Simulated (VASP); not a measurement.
Here is a VASP 6.6.1 calculation.

The input INCAR:

```
SYSTEM = MoSe2
ALGO = Normal
EDIFF = 1E-6
ENCUT = 500
GGA = CA
GGA_COMPAT = .False.
ISIF = 2
ISMEAR = 0
LASPH = .True.
LCHARG = .False.
LREAL = .False.
LWAVE = .False.
NBANDS = 35
NELM = 120
PREC = Accurate
SIGMA = 0.01
```

File KPOINTS:

```
k-points
0
Gamma
  6 6 2
  0 0 0
```

POSCAR

```
MoSe2
1.0
    3.2322009155      0.0000000000      0.0000000000
   -1.6161004577      2.7991681029      0.0000000000
    0.0000000000      0.0000000000     12.7786616315
Mo Se
2 4
Direct
    0.3333333333      0.6666666667      0.2500000000
    0.6666666667      0.3333333333      0.7500000000
    0.3333333333      0.6666666667      0.6199098052
    0.6666666667      0.3333333333      0.1199098052
    0.3333333333      0.6666666667      0.8800901948
    0.6666666667      0.3333333333      0.3800901948
```

Potentials or basis: VASP PAW LDA potentials, release 64 (Mo_sv, Se).

The run is started by

```bash
$ cat potpaw_LDA.64/Mo_sv/POTCAR potpaw_LDA.64/Se/POTCAR > POTCAR
$ mpirun -np 1 vasp_std > vasp.out
```

(1) What does it give for the pressure?

(2) Predict the band gap on the k mesh.

Answers

(1) 1.4 GPa.

(2) 0.78 eV (least direct gap 1.57 eV).

Caveat: the cell differs from its parent crystal (in-plane strain -0.005).

The LDA single point behind this (6 atoms in its input) took 53 s (wall time) on one MPI rank of Intel Xeon 8259CL. The host was shared with other jobs, which can slow a run.
